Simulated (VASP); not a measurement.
Write the native input for VASP 6.6.1 that does the following.

* Task: single point
* Functional: PBE
* Potentials or basis: VASP PAW PBE potentials, release 64 (Be, Li_sv)
* Cutoff: 520 eV
* k mesh: 4 × 4 × 3
* Occupations: gaussian, width 0.1 eV
* Spin: no spin polarisation
* Dipole correction: no
* Further INCAR settings: LREAL = Auto; ALGO = Normal; EDIFF = 1e-07; NBANDS = 32

The structure of LiBe16 (a cell with a defect) lies in POSCAR:

```
LiBe16
1.0
   -2.2900000000     -3.9663960000      0.0000000000
    3.4350000000     -1.9831980000      0.0000000000
    0.0000000000      0.0000000000      7.1768600000
Be Li
16 1
Direct
    0.7368798664      0.4977030259      0.0132321099
    0.5033453637      0.3213743473      0.2575835393
    0.7538990590      0.4867833610      0.4994492020
    0.5746960636      0.2597999958      0.7505252994
    0.5232600086      0.0024685356      0.0059461937
    0.2574144536      0.8250599996      0.2311751936
    0.5035744775     -0.0283087181      0.4875235131
    0.2017955348      1.0584389446      0.7030042386
    0.2467103510      0.4246031161      0.0229441566
    0.0003694333      0.3330366819      0.2554976689
    0.2525499261      0.4588341574      0.5102394362
   -0.0158910143      0.4287716382      0.7771869592
    0.0089154491     -0.0534738345     -0.0298669613
    0.7564773105      0.8266317441      0.2398213146
    0.0014253961     -0.0328503182      0.4628525567
    0.7967433586      0.8473104196      0.7184024768
    0.3921436512      0.6759027543      0.7872447003
```

These files were run (other wordings do the same):

INCAR

```
SYSTEM = LiBe16
PREC = Accurate
ENCUT = 520
EDIFF = 1E-7
ISMEAR = 0
SIGMA = 0.1
LREAL = Auto
LASPH = .TRUE.
NELM = 100
ALGO = Normal
ISIF = 2
LWAVE = .FALSE.
LCHARG = .FALSE.
GGA = PE
NBANDS = 32
```

KPOINTS

```
regular mesh
0
G
  4 4 3
  0 0 0
```

Potentials or basis: VASP PAW PBE potentials, release 64 (Be, Li_sv).

Run with:

```sh
$ cat potpaw_PBE.64/Be/POTCAR potpaw_PBE.64/Li_sv/POTCAR > POTCAR
$ mpirun -np 1 vasp_std > vasp.out
```

It gave:

```json
{"Largest force": "0.295 eV/Å", "Band gap on the k mesh": "zero (an odd number of electrons rules out a gap without spin polarisation)"}
```

Caveat: the k points lie up to 0.40 Å⁻¹ apart, too coarse for converged energies and pressures of a metal.

Wall time 94 s on 1 thread of Intel(R) Xeon(R) 6975P-C (Granite Rapids), on a shared host, peak memory 0.26 GiB.
